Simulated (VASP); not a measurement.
A run of VASP 6.6.1:

Contents of POSCAR:

```
AlNi3
1.0
    0.0000000000      2.8018887551      2.8018887551
    2.8018887551      0.0000000000      2.8018887551
    2.8018887551      2.8018887551      0.0000000000
Al Ni
1 3
Direct
    0.5000000000      0.5000000000      0.5000000000
    0.2500000000      0.2500000000      0.2500000000
    0.0000000000      0.0000000000      0.0000000000
    0.7500000000      0.7500000000      0.7500000000
```

File INCAR.step1:

```
PREC = Accurate
ENCUT = 520
ISMEAR = 1
SIGMA = 0.1
LREAL = False
LASPH = True
NELM = 100
NBANDS = 24
GGA = PE
ALGO = Normal
EDIFF = 1E-4
LWAVE = True
LCHARG = False
```

Contents of INCAR.step2:

```
PREC = Accurate
ENCUT = 520
EDIFF = 1E-6
ISMEAR = 1
SIGMA = 0.1
LREAL = False
LASPH = True
NELM = 100
ALGO = Normal
ISIF = 2
LWAVE = False
LCHARG = False
METAGGA = R2SCAN
LMIXTAU = True
NBANDS = 24
ISTART = 1
```

KPOINTS

```
regular mesh
0
Gamma
  14 14 14
```

Potentials or basis: VASP PAW PBE potentials, release 64 (Al, Ni).

The run is started by

```bash
$ cat potpaw_PBE.64/Al/POTCAR potpaw_PBE.64/Ni/POTCAR > POTCAR
$ cp INCAR.step1 INCAR
$ mpirun -np 1 vasp_std > vasp.out
$ cp INCAR.step2 INCAR
$ mpirun -np 1 vasp_std > vasp.out
```

Hardware: 1 thread of Intel(R) Xeon(R) 6975P-C (Granite Rapids), on a shared host.

How long does it take, and how much memory?

It took 3.6 min on 1 thread of Intel(R) Xeon(R) 6975P-C (Granite Rapids), with other jobs on the host, peak memory 0.24 GiB. Counts: k points 104.
